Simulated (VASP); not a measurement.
# AgO (I-4m2) in VASP: notebook, part 2 of 2

VASP 6.6.1. Earlier steps stand in the parts before.

## Step 3: Single point, PBEsol (strain -0.025 along x and y, -0.050 along z)

The input, INCAR:

```
SYSTEM = AgO
ALGO = Normal ; EDIFF = 1E-7
ENCUT = 520 ; GGA = PS
ISIF = 2 ; ISMEAR = 0
LASPH = .True. ; LCHARG = .False.
LREAL = .False. ; LWAVE = .False.
NBANDS = 16 ; NELM = 100
PREC = Accurate ; SIGMA = 0.15
```

The input, KPOINTS:

```
k-points
0
Gamma
  18 18 18
  0 0 0
```

The input, POSCAR:

```
AgO
1.0
    0.0000000000      2.3478000000      2.2876000000
    2.3478000000      0.0000000000      2.2876000000
    2.3478000000      2.3478000000      0.0000000000
Ag O
1 1
Direct
    0.0000000000      0.0000000000      0.0000000000
    0.7500000000      0.7500000000      0.7500000000
```

Potentials or basis: VASP PAW PBE potentials, release 64 (Ag, O).

Started as:

```console
$ cat potpaw_PBE.64/Ag/POTCAR potpaw_PBE.64/O/POTCAR > POTCAR
$ mpirun -np 1 vasp_std > vasp.out
```

OUTCAR:

```text
SYSTEM = AgO
   EDIFF = 1E-7
   ENCUT = 520
   GGA = PS
   ISIF = 2
   ISMEAR = 0
   LASPH = .True.
   LREAL = .False.
   NELM = 100
   PREC = Accurate

 ion  position               nearest neighbor table
   1  0.000  0.000  0.000-   2 2.02   2 2.02   2 2.02   2 2.02
   2  0.750  0.750  0.750-   1 2.02   1 2.02   1 2.02   1 2.02

  LATTYP: Found a body centered tetragonal cell.
 ALAT       =     3.3202906017
 C/A-ratio  =     1.3779516762

  Lattice vectors:

[... 644 lines left out ...]

  FORCE on cell =-STRESS in cart. coord.  units (eV):
  Direction    XX          YY          ZZ          XY          YZ          ZX
  --------------------------------------------------------------------------------------
  -------------------------------------------------------------------------------------
  Total        5.0198980      5.0198980      4.7441585      0.0000000      0.0000000     -0.0000000
  in kB      318.9137144    318.9137144    301.3960082      0.0000000      0.0000000     -0.0000000
  external PRESSURE =     313.0744790 kB  Pullay stress =       0.0000000 kB

 VOLUME and BASIS-vectors are now :
 -----------------------------------------------------------------------------
  energy-cutoff  :      520.00
  volume of cell :       25.22
      direct lattice vectors                 reciprocal lattice vectors
     0.000000000  2.347800000  2.287600000    -0.212965329  0.212965329  0.218569680
     2.347800000  0.000000000  2.287600000     0.212965329 -0.212965329  0.218569680
     2.347800000  2.347800000  0.000000000     0.212965329  0.212965329 -0.218569680

 POSITION                                       TOTAL-FORCE (eV/Angst)
 -----------------------------------------------------------------------------------
      0.00000      0.00000      0.00000         0.000000      0.000000     -0.000000
      3.52170      3.52170      3.43140        -0.000000     -0.000000      0.000000
 -----------------------------------------------------------------------------------
    total drift:                                0.000002      0.000002     -0.000006

  FREE ENERGIE OF THE ION-ELECTRON SYSTEM (eV)
  ---------------------------------------------------
  free  energy   TOTEN  =        -7.6742359881 eV

  energy  without entropy=       -7.6526171399  energy(sigma->0) =       -7.66342656
```

OSZICAR:

```text
N       E                     dE             d eps       ncg     rms          rms(c)
DAV:   1     0.905672836011E+02    0.90567E+02   -0.84846E+03 15536   0.996E+02
DAV:   2    -0.737078132074E+01   -0.97938E+02   -0.90074E+02 18784   0.247E+02
DAV:   3    -0.967435651356E+01   -0.23036E+01   -0.22968E+01 18376   0.398E+01
DAV:   4    -0.968319404501E+01   -0.88375E-02   -0.88372E-02 19968   0.258E+00
DAV:   5    -0.968326317789E+01   -0.69133E-04   -0.69133E-04 18560   0.223E-01    0.187E+01
DAV:   6    -0.793607539490E+01    0.17472E+01   -0.69631E+00 17184   0.368E+01    0.145E+01
DAV:   7    -0.769635358290E+01    0.23972E+00   -0.11291E+00 15984   0.141E+01    0.904E+00
DAV:   8    -0.768324640033E+01    0.13107E-01   -0.19828E-01 18080   0.366E+00    0.102E+00
DAV:   9    -0.767453819096E+01    0.87082E-02   -0.12696E-02 18416   0.127E+00    0.309E-01
DAV:  10    -0.767424053621E+01    0.29765E-03   -0.28516E-03 17528   0.448E-01    0.883E-02
DAV:  11    -0.767424180759E+01   -0.12714E-05   -0.12898E-04 19256   0.119E-01    0.245E-02
DAV:  12    -0.767423614636E+01    0.56612E-05   -0.14926E-05 17968   0.584E-02    0.490E-03
DAV:  13    -0.767423598612E+01    0.16024E-06   -0.12437E-06 18488   0.940E-03    0.370E-03
DAV:  14    -0.767423598809E+01   -0.19747E-08   -0.89760E-08 13864   0.292E-03
   1 F= -.76742360E+01 E0= -.76634266E+01  d E =-.216188E-01
```

stdout:

```text
POSCAR found type information on POSCAR AgO
 POSCAR found :  2 types and       2 ions
 scaLAPACK will be used
 -----------------------------------------------------------------------------
|                                                                             |
|                                                                             |
|     You enforced a specific xc type in the INCAR file but a different       |
|     I HOPE YOU KNOW WHAT YOU ARE DOING!                                     |
|                                                                             |
 -----------------------------------------------------------------------------

 LDA part: xc-table for (Slater+PW92), standard interpolation
 POSCAR, INCAR and KPOINTS ok, starting setup
 FFT: planning ... GRIDC
 FFT: planning ... GRID_SOFT
 FFT: planning ... GRID
 WAVECAR not read
 entering main loop
```

Run time: 2.6 min. Hardware: 1 thread of Intel Xeon Platinum 8488C (Sapphire Rapids), shared host; peak memory 0.3 GiB.

Results:

- Free energy: -7.6742 eV
- Pressure: 31.3 GPa
- Band gap on the k mesh: zero (an odd number of electrons rules out a gap without spin polarisation)

Caveat: the cell differs from its parent crystal (strain -0.025 along x and y, -0.050 along z); the cell stands under pressure; the PAW data sets were made with another functional, which shifts forces and pressure a little; an odd number of electrons without spin polarisation forces a metal; a magnetic or distorted state may lie lower.

## Step 4: Single point, PBEsol (strain -0.025 along x and y, +0.000 along z)

The input, INCAR:

```
SYSTEM = AgO
ALGO     = Normal         ! electronic algorithm
EDIFF    = 1E-6           ! SCF threshold, eV
ENCUT    = 520            ! plane-wave cutoff, eV
GGA      = PS             ! functional
ISIF     = 2              ! what is computed and relaxed
ISMEAR   = 0              ! smearing method
LASPH    = .TRUE.         ! aspherical terms in the spheres
LCHARG   = .TRUE.         ! write CHGCAR
LELF     = .TRUE.         ! ELF
LREAL    = .FALSE.        ! projectors in reciprocal space
LVHAR    = .TRUE.       
LWAVE    = .FALSE.        ! write WAVECAR
NBANDS   = 16             ! bands
NELM     = 100            ! most SCF steps
PREC     = Accurate       ! precision mode
SIGMA    = 0.15           ! smearing width, eV
```

The input, KPOINTS:

```
k-points
0
G
  18 18 18
  0 0 0
```

The input, POSCAR:

```
AgO
1.0
    0.0000000000      2.3478000000      2.4080000000
    2.3478000000      0.0000000000      2.4080000000
    2.3478000000      2.3478000000      0.0000000000
Ag O
1 1
Direct
    0.0000000000      0.0000000000      0.0000000000
    0.7500000000      0.7500000000      0.7500000000
```

Started as:

```console
$ cat potpaw_PBE.64/Ag/POTCAR potpaw_PBE.64/O/POTCAR > POTCAR
$ mpirun -np 1 vasp_std > vasp.out
```

Wall time 4.7 min (1 thread of Intel Xeon Platinum 8488C (Sapphire Rapids), shared host); peak memory 0.32 GiB.

It converged, with:

```
Free energy            : -7.8855 eV
Pressure               : 19.8 GPa
Band gap on the k mesh : zero (an odd number of electrons rules out a gap without spin polarisation)
```

Stress tensor (GPa, compression positive):
```
19.40  0.00  0.00
 0.00 19.40  0.00
 0.00  0.00 20.59
```

Levels at points of the mesh, in eV from the Fermi level:
| k point | band 6 | band 7 | band 8 | band 9 | band 10 | band 11 | band 12 | band 13 |
| --- | --- | --- | --- | --- | --- | --- | --- | --- |
| (0.00, 0.00, 0.00) | -3.42 | 0.09 | 0.91 | 0.99 | 0.99 | 14.25 | 14.30 | 14.30 |
| (0.50, 0.00, 0.00) | -3.24 | -2.98 | -0.08 | -0.05 | 5.49 | 7.03 | 14.03 | 14.44 |
| (0.50, 0.50, 0.00) | -3.05 | -2.09 | -1.56 | -1.56 | 6.07 | 9.13 | 11.89 | 14.06 |
| (0.50, 0.00, 0.50) | -3.06 | -1.94 | -1.63 | -1.49 | 6.07 | 9.59 | 11.55 | 13.63 |

Caveat: the cell differs from its parent crystal (strain -0.025 along x and y, +0.000 along z); the cell stands under pressure; the PAW data sets were made with another functional, which shifts forces and pressure a little; an odd number of electrons without spin polarisation forces a metal; a magnetic or distorted state may lie lower.

## Step 5: The runs side by side

```tsv
cell	gap on the mesh (eV)	pressure (GPa)
a = 3.321, b = 3.321, c = 3.235 Å, angles 60.9, 60.9, 58.3°, 2 atoms	none	31.2
a = 3.278, b = 3.278, c = 3.320 Å, angles 59.6, 59.6, 60.9°, 2 atoms	none	31.3
a = 3.363, b = 3.363, c = 3.320 Å, angles 60.4, 60.4, 59.2°, 2 atoms	none	19.8
```

Alike in all rows: task single point; level PBEsol; potentials or basis VASP PAW PBE potentials, release 64 (Ag, O); no spin polarisation; k mesh 18 × 18 × 18; cutoff (eV) 520; smearing gaussian 0.15 eV.

Caveats: the cell stands under pressure; the PAW data sets were made with another functional, which shifts forces and pressure a little; an odd number of electrons without spin polarisation forces a metal; a magnetic or distorted state may lie lower.

Absolute energies hang on the potentials; compare differences alone.
